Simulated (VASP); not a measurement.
LiCaBr3, 5 atoms in the cell. It takes space group Pm-3m (No. 221, cubic). The conventional cell has a = 5.029 Å, b = 5.029 Å, c = 5.029 Å, α = 90.00°, β = 90.00°, γ = 90.00°. Ca (site symmetry m-3m) has 12 Br at 3.56 Å and 8 Li at 4.36 Å within 4.7 Å. Within 3.3 Å of Li (site symmetry m-3m) lie 6 Br at 2.51 Å. Within 3.3 Å of Br (site symmetry 4/mmm) lie 2 Li at 2.51 Å. 

| Property | Result |
| --- | --- |
| Program | VASP 6.6.1 |
| Task | single point |
| Functional | PBE |
| Potentials or basis | VASP PAW PBE potentials, release 64 (Ca_sv, Li_sv, Br) |
| Cutoff | 750 eV |
| k mesh | 5 × 5 × 5 |
| Occupations | gaussian, width 0.02 eV |
| Spin | no spin polarisation |
| Dipole correction | no |
| Further INCAR settings | ALGO = Normal; EDIFF = 1e-06; NBANDS = 25 |

Potentials or basis: VASP PAW PBE potentials, release 64 (Ca_sv, Li_sv, Br).

Run with:

```bash
$ cat potpaw_PBE.64/Ca_sv/POTCAR potpaw_PBE.64/Li_sv/POTCAR potpaw_PBE.64/Br/POTCAR > POTCAR
$ mpirun -np 1 vasp_std > vasp.out
```

Hardware: 1 thread of Intel(R) Xeon(R) Processor (Emerald Rapids), with other jobs on the host.

Estimate the wall time of this run.

Wall time 65 s on 1 thread of Intel(R) Xeon(R) Processor (Emerald Rapids) (shared host), peak memory 0.34 GiB. Counts: scf iterations 12, k points 10.
